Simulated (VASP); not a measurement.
# InGaN2 (I-42d) in VASP: relaxation of cell and atoms with PBE

Aim: the relaxation of cell and atoms of InGaN2 with PBE.

All numbers are computed with VASP 6.6.1; they aren't measurements. Logs are shortened: lines on timing, memory, paths and dates and some standing lists are left out, and cuts for length are marked.

## Step 1: The cell of the first run

It takes space group I-42d (No. 122, tetragonal). The conventional cell has a = 4.814 Å, b = 4.814 Å, c = 9.461 Å, α = 90.00°, β = 90.00°, γ = 90.00°. In (site symmetry -4) has 4 N at 2.18 Å within 2.9 Å. Within 2.6 Å of Ga (site symmetry -4) lie 4 N at 1.98 Å. Within 2.6 Å of N (site symmetry 2) lie 2 Ga at 1.98 Å and 2 In at 2.18 Å.

## Step 2: Relaxation of cell and atoms, PBE

Contents of INCAR:

```
PREC     = Accurate       # precision mode
ENCUT    = 600            # plane-wave cutoff, eV
EDIFF    = 1E-6           # SCF threshold, eV
ISMEAR   = 0              # smearing method
SIGMA    = 0.02           # smearing width, eV
LREAL    = False          # projectors in reciprocal space
LASPH    = True           # aspherical terms in the spheres
NELM     = 80             # most SCF steps
ALGO     = Normal         # electronic algorithm
ISIF     = 3              # what is computed and relaxed
LWAVE    = False          # write WAVECAR
LCHARG   = False          # write CHGCAR
GGA      = PE             # functional
IBRION   = 2              # ionic algorithm
NSW      = 100            # ionic steps
EDIFFG   = -0.01          # ionic threshold
KPAR     = 2
```

Contents of KPOINTS:

```
regular mesh
0
Gamma
  10 10 10
```

Contents of POSCAR:

```
InGaN2
1.0
   -2.4068396428      2.4068396428      4.7305224776
    2.4068396428     -2.4068396428      4.7305224776
    2.4068396428      2.4068396428     -4.7305224776
In Ga N
2 2 4
Direct
    0.5000000000      0.5000000000      0.0000000000
    0.2500000000      0.7500000000      0.5000000000
    0.0000000000      0.0000000000      0.0000000000
    0.7500000000      0.2500000000      0.5000000000
    0.8750000000      0.3396469620      0.9646469620
    0.3750000000      0.9103530380      0.0353530380
    0.6603530380      0.6250000000      0.5353530380
    0.0896469620      0.1250000000      0.4646469620
```

Potentials or basis: VASP PAW PBE potentials, release 64 (In_d, Ga_d, N).

The run is started by

```
cat potpaw_PBE.64/In_d/POTCAR potpaw_PBE.64/Ga_d/POTCAR potpaw_PBE.64/N/POTCAR > POTCAR
mpirun -np 2 vasp_std > vasp.out
```

OUTCAR:

```text
PREC = Accurate
   ENCUT = 600
   EDIFF = 1E-6
   ISMEAR = 0
   LREAL = False
   LASPH = True
   NELM = 80
   ISIF = 3
   GGA = PE
   IBRION = 2
   NSW = 100
   EDIFFG = -0.01

 ion  position               nearest neighbor table
   1  0.500  0.500  0.000-   7 2.18   5 2.18   6 2.18   8 2.18   4 3.37   4 3.37   2 3.37   2 3.37
                             4 3.37   2 3.37   2 3.37   4 3.37   3 3.40   3 3.40   3 3.40   3 3.40
   2  0.250  0.750  0.500-   6 2.18   7 2.18   8 2.18   5 2.18   3 3.37   1 3.37   3 3.37   1 3.37
                             3 3.37   1 3.37   3 3.37   1 3.37   4 3.40   4 3.40   4 3.40   4 3.40
   3  0.000  0.000  0.000-   5 1.98   7 1.98   8 1.98   6 1.98   2 3.37   2 3.37   2 3.37   2 3.37
                             1 3.40   1 3.40   1 3.40   1 3.40
   4  0.750  0.250  0.500-   5 1.98   6 1.98   8 1.98   7 1.98   1 3.37   1 3.37   1 3.37   1 3.37
                             2 3.40   2 3.40   2 3.40   2 3.40
   5  0.875  0.340  0.965-   3 1.98   4 1.98   2 2.18   1 2.18
   6  0.375  0.910  0.035-   4 1.98   3 1.98   1 2.18   2 2.18
   7  0.660  0.625  0.535-   3 1.98   4 1.98   2 2.18   1 2.18
   8  0.090  0.125  0.465-   3 1.98   4 1.98   1 2.18   2 2.18

  LATTYP: Found a body centered tetragonal cell.
 ALAT       =     4.8136792856
 C/A-ratio  =     1.9654497929

  Lattice vectors:

 A1 = (  -2.4068396428,   2.4068396428,   4.7305224776)
 A2 = (   2.4068396428,  -2.4068396428,   4.7305224776)
 A3 = (   2.4068396428,   2.4068396428,  -4.7305224776)

Analysis of symmetry for initial positions (statically):
=====================================================================
 Subroutine PRICEL returns:
 Original cell was already a primitive cell.

 Routine SETGRP: Setting up the symmetry group for a
 body centered tetragonal supercell.

 Subroutine GETGRP returns: Found  8 space group operations
 (whereof  4 operations were pure point group operations)
 out of a pool of 16 trial point group operations.

The static configuration has the point symmetry S_4 .
 The point group associated with its full space group is D_2d.

Analysis of symmetry for dynamics (positions and initial velocities):
=====================================================================
 Subroutine PRICEL returns:
 Original cell was already a primitive cell.

 Routine SETGRP: Setting up the symmetry group for a
 body centered tetragonal supercell.

 Subroutine GETGRP returns: Found  8 space group operations
 (whereof  4 operations were pure point group operations)
 out of a pool of 16 trial point group operations.

The dynamic configuration has the point symmetry S_4 .
 The point group associated with its full space group is D_2d.

 Subroutine INISYM returns: Found  8 space group operations
 (whereof  4 operations are pure point group operations),
 and found     1 'primitive' translations

----------------------------------------------------------------------------------------

                                     Primitive cell

  volume of cell :     109.6133

  direct lattice vectors                    reciprocal lattice vectors
    -2.406839643  2.406839643  4.730522478     0.000000000  0.207741302  0.105696570
     2.406839643 -2.406839643  4.730522478     0.207741302  0.000000000  0.105696570
     2.406839643  2.406839643 -4.730522478     0.207741302  0.207741302  0.000000000

  length of vectors
     5.827829531  5.827829531  5.827829531     0.233084133  0.233084133  0.293790566

  position of ions in fractional coordinates (direct lattice)
     0.500000000  0.500000000  0.000000000
     0.250000000  0.750000000  0.500000000
     0.000000000  0.000000000  0.000000000
     0.750000000  0.250000000  0.500000000
     0.875000000  0.339646962  0.964646962
     0.375000000  0.910353038  0.035353038
     0.660353038  0.625000000  0.535353038
     0.089646962  0.125000000  0.464646962

  ion indices of the primitive-cell ions
   primitive index   ion index
                 1           1
                 2           2
                 3           3
                 4           4
                 5           5
                 6           6
                 7           7
                 8           8

----------------------------------------------------------------------------------------

 KPOINTS: regular mesh

Automatic generation of k-mesh.
 Grid dimensions read from file:
 generate k-points for:   10   10   10

 Generating k-lattice:

  Cartesian coordinates                     Fractional coordinates (reciprocal lattice)
     0.000000000  0.020774130  0.010569657     0.100000000 -0.000000000  0.000000000
     0.020774130  0.000000000  0.010569657    -0.000000000  0.100000000  0.000000000
     0.020774130  0.020774130  0.000000000     0.000000000  0.000000000  0.100000000

  Length of vectors
     0.023308413  0.023308413  0.029379057

  Shift w.r.t. Gamma in fractional coordinates (k-lattice)
     0.000000000  0.000000000  0.000000000

 Subroutine IBZKPT returns following result:
 ===========================================

 Found    102 irreducible k-points:

 Following reciprocal coordinates:
            Coordinates               Weight
  0.000000  0.000000  0.000000      1.000000
  0.100000  0.000000 -0.000000      8.000000
  0.200000  0.000000 -0.000000      8.000000
  0.300000  0.000000  0.000000      8.000000
  0.400000  0.000000  0.000000      8.000000
  0.500000  0.000000  0.000000      4.000000
[... 16 lines left out ...]
  0.300000  0.300000  0.000000      8.000000
  0.400000  0.300000  0.000000     16.000000
 [... further k-points ...]
   k-points           NKPTS =    102   k-points in BZ     NKDIM =    102   number of bands    NBANDS=     43
   number of dos      NEDOS =    301   number of ions     NIONS =      8
   total plane-waves  NPLWV = 110592
   dimension x,y,z NGX =    48 NGY =   48 NGZ =   48
   dimension x,y,z NGXF=    96 NGYF=   96 NGZF=   96
   ions per type =               2   2   4
   NGX,Y,Z   is equivalent  to a cutoff of  13.69, 13.69, 13.69 a.u.
   NGXF,Y,Z  is equivalent  to a cutoff of  27.39, 27.39, 27.39 a.u.
 SYSTEM =  unknown system
   PREC   = accura    normal or accurate (medium, high low for compatibility)
   ISTART =      0    job   : 0-new  1-cont  2-samecut
   ICHARG =      2    charge: 1-file 2-atom 10-const
   ISPIN  =      1    spin polarized calculation?
   LNONCOLLINEAR =      F non collinear calculations
   LSORBIT =      F    spin-orbit coupling
   LASPH  =      T    aspherical Exc in radial PAW
   ENCUT  =  600.0 eV  44.10 Ry    6.64 a.u.  11.64 11.64 11.64*2*pi/ulx,y,z
   NELM   =     80;   NELMIN=  2; NELMDL= -5     # of ELM steps
   EDIFF  = 0.1E-05   stopping-criterion for ELM
   LREAL  =      F    real-space projection
   EDIFFG = -.1E-01   stopping-criterion for IOM
   NSW    =    100    number of steps for IOM
   IBRION =      2    ionic relax: 0-MD 1-quasi-New 2-CG
   NFREE  =      1    steps in history (QN), initial steepest desc. (CG)
   ISIF   =      3    stress and relaxation
   ISYM   =      2    0-nonsym 1-usesym 2-fastsym
   POTIM  = 0.5000    time-step for ionic-motion
   TEBEG  =    0.0;   TEEND  =   0.0 temperature during run
   PSTRESS=    0.0 pullay stress
   NELECT =      72.0000    total number of electrons
   NUPDOWN=      -1.0000    fix difference up-down
   EMIN   =  10.00;   EMAX   =-10.00  energy-range for DOS
   EFERMI =   0.00;   METHOD = LEGACY
   ISMEAR =     0;   SIGMA  =   0.02  broadening in eV -4-tet -1-fermi 0-gaus
   EFERMI_NEDOS =   21; number of points for ismear=-14 and -15
   IALGO  =     38    algorithm
   IMIX   =      4    mixing-type and parameters
     AMIX     =   0.40;   BMIX     =  1.00
     AMIX_MAG =   1.60;   BMIX_MAG =  1.00
  volume/ion in A,a.u.               =      13.70        92.46
  Fermi-wavevector in a.u.,A,eV,Ry     =   1.423086  2.689243 27.554168  2.025174
  Thomas-Fermi vector in A             =   2.543721
   LORBIT       =      0    0 simple, 1 ext, 2 COOP (PROOUT), +10 PAW based schemes
   GGA     = PE    functional components
   LHFCALC =     F    Hartree Fock is set to
   AEXX    =    0.0000 exact exchange contribution
   IVDW    =     0    specifies the selected vdW correction
   LEPSILON=     F    determine dielectric tensor
   LRPA    =     F    only Hartree local field effects (RPA)
 conjugate gradient relaxation of ions
 non-spin polarized calculation
 Gauss-broadening in eV      SIGMA  =   0.02
  energy-cutoff  :      600.00
  volume of cell :      109.61
 maximum number of plane-waves:      3707
   NGX = 23   NGY = 23   NGZ = 23

--------------------------------------- Ionic step        1  -------------------------------------------

 number of electron      72.0000009 magnetization

 Free energy of the ion-electron system (eV)
  ---------------------------------------------------
  ext. energy  EPLUGINS =         0.00000000
  ---------------------------------------------------
  free energy    TOTEN  =       -45.50428095 eV

  energy without entropy =      -45.50428095  energy(sigma->0) =      -45.50428095

------------------------ aborting loop because EDIFF is reached ----------------------------------------

  FORCE on cell =-STRESS in cart. coord.  units (eV):
  Direction    XX          YY          ZZ          XY          YZ          ZX
  --------------------------------------------------------------------------------------
  -------------------------------------------------------------------------------------
  Total        0.4063373      0.4063373      0.4299839      0.0000000      0.0000000      0.0000000
  in kB        5.9392803      5.9392803      6.2849147      0.0000000      0.0000000      0.0000000
  external PRESSURE =       6.0544917 kB  Pullay stress =       0.0000000 kB
[... 153 lines left out ...]
  energy  without entropy=      -45.5051992193  energy(sigma->0) =      -45.50519922

--------------------------------------- Ionic step        5  -------------------------------------------

 number of electron      72.0000006 magnetization

 Free energy of the ion-electron system (eV)
  ---------------------------------------------------
  ext. energy  EPLUGINS =         0.00000000
  ---------------------------------------------------
  free energy    TOTEN  =       -45.50522907 eV

  energy without entropy =      -45.50522907  energy(sigma->0) =      -45.50522907

 E-fermi :   5.8684     XC(G=0): -11.0324

 val. band max:        5.7383624963   @ k =   0.0000   0.0000   0.0000
 cond. band min:       6.0521193430   @ k =   0.0000   0.0000   0.0000
 fundamental gap:      0.3137568467
 Fermi energy:         5.8683789097

 k-point     1 :       0.0000    0.0000    0.0000
  band No.  band energies     occupation
      1      -9.2753      2.00000
      2      -8.9843      2.00000
      3      -8.9374      2.00000
      4      -8.9374      2.00000
      5      -7.6822      2.00000
      6      -7.6822      2.00000
[... 1093 lines left out ...]
     42      12.2353      0.00000
     43      13.0570      0.00000

 [... further k-points ...]

------------------------ aborting loop because EDIFF is reached ----------------------------------------

  FORCE on cell =-STRESS in cart. coord.  units (eV):
  Direction    XX          YY          ZZ          XY          YZ          ZX
  --------------------------------------------------------------------------------------
  -------------------------------------------------------------------------------------
  Total        0.0249944      0.0249944      0.0531830      0.0000000      0.0000000      0.0000000
  in kB        0.3638266      0.3638266      0.7741473      0.0000000      0.0000000      0.0000000
  external PRESSURE =       0.5006002 kB  Pullay stress =       0.0000000 kB
[... 23 lines left out ...]
  FREE ENERGIE OF THE ION-ELECTRON SYSTEM (eV)
  ---------------------------------------------------
  free  energy   TOTEN  =       -45.5052290732 eV

  energy  without entropy=      -45.5052290732  energy(sigma->0) =      -45.50522907

 reached required accuracy - stopping structural energy minimisation
```

It took 9.4 min on 2 MPI ranks of Intel Xeon 6975P-C (Granite Rapids), shared host; peak memory 0.67 GiB.

Results:

| Property | Result |
| --- | --- |
| Free energy | -45.5052 eV |
| Relaxed volume | 13.76 Å³/atom |
| Relaxed cell | a = 5.836 Å, b = 5.836 Å, c = 5.836 Å, α = 131.22°, β = 131.22°, γ = 71.46° |
| Space group after relaxing (to 0.1 Å) | I-42d (No. 122) |
| Energy gained by relaxing | 0.1 meV/atom |
| Ionic steps | 5 |
| Pressure after relaxing | 0.1 GPa |
| Largest force after relaxing | 0.005 eV/Å |
| Band gap on the k mesh | 0.31 eV |

Forces on the atoms (eV/Å):
```
In   0.000  0.000  0.000
In   0.000  0.000  0.000
Ga   0.000  0.000  0.000
Ga   0.000  0.000  0.000
N   -0.005  0.000  0.000
N    0.005  0.000  0.000
N    0.000  0.005  0.000
N    0.000 -0.005  0.000
```

Step by step:
| step | energy change (eV) | largest force (eV/Å) | pressure (GPa) | volume (Å³) |
| --- | --- | --- | --- | --- |
| 1 | 0.0000 | 0.0270 | 0.61 | 109.61 |
| 2 | -0.0004 | 0.0009 | -0.53 | 110.44 |
| 3 | -0.0009 | 0.0117 | -0.03 | 110.09 |
| 4 | -0.0009 | 0.0123 | 0.03 | 110.07 |
| 5 | -0.0009 | 0.0052 | 0.05 | 110.07 |

Final structure:
```
In Ga N
1.0
    -2.40996    2.40996    4.73784
     2.40996   -2.40996    4.73784
     2.40996    2.40996   -4.73784
In Ga N
2 2 4
Direct
  0.50000 0.50000 0.00000
  0.25000 0.75000 0.50000
  0.00000 0.00000 0.00000
  0.75000 0.25000 0.50000
  0.87500 0.33940 0.96440
  0.37500 0.91060 0.03560
  0.66060 0.62500 0.53560
  0.08940 0.12500 0.46440
```

Caveat: semilocal functionals underestimate gaps, and a narrow one can read as zero; spin-orbit coupling is left out, which moves the levels of the heavy elements.
